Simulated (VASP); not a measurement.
Runs of VASP 6.6.1 on SiS2. The structure is trigonal, space group P-3m1 (No. 164). The conventional cell has a = 3.281 Å, b = 3.281 Å, c = 5.893 Å, α = 90.00°, β = 90.00°, γ = 120.00°. Within 3.0 Å of Si (site symmetry -3m) lie 6 S at 2.31 Å. Within 3.0 Å of S (site symmetry 3m) lie 3 Si at 2.31 Å. 

```tsv
level	potentials or basis	k mesh	cutoff (eV)	grid for exact exchange (PRECFOCK)	screening parameter	gap on the mesh (eV)	pressure (GPa)	largest force (eV/Å)
r2SCAN	VASP PAW PBE potentials, release 64 (Si, S)	6 × 6 × 2	550	-	-	1.75	0.6	0.09
PBE	VASP PAW PBE potentials, release 64 (Si, S)	6 × 6 × 4	500	-	-	1.39	2.3	(c)
LDA	VASP PAW LDA potentials, release 64 (Si, S)	6 × 6 × 2	500	-	-	(b)	-2.3	0.09
HSE06	VASP PAW PBE potentials, release 64 (Si, S)	6 × 6 × 2	400	Normal	0.2079 1/Å	2.24	-1.1	(a)
PBE	VASP PAW PBE potentials, release 64 (Si, S)	6 × 6 × 2	500	-	-	1.40	2.3	0.11
```

Alike in all rows: task single point; no spin polarisation; cell as given; smearing gaussian 0.01 eV.

Q: Estimate the missing entries.

A: (a) 0.33; (b) 1.26; (c) 0.10.

Caveats: some runs use coarse meshes; this functional lacks dispersion, which binds the layers, so the pressure and a relaxed spacing across them are unreliable (some runs); the PAW data sets were made with another functional, which shifts forces and pressure a little (some runs).

A k mesh can miss the band edges.

Wall time of the runs with 3 atoms in the input: LDA single point, 7.3 s; PBE single point (2 runs), 9.4 to 12 s each; r2SCAN single point, 62 s; HSE06 single point, 8.4 min. They ran on one MPI rank of Intel Xeon Platinum 8259CL (Skylake/Cascade Lake). Launch command: `mpirun -np 1 vasp_std > vasp.out`. This isn't a like-for-like benchmark. The hosts were shared with other jobs.
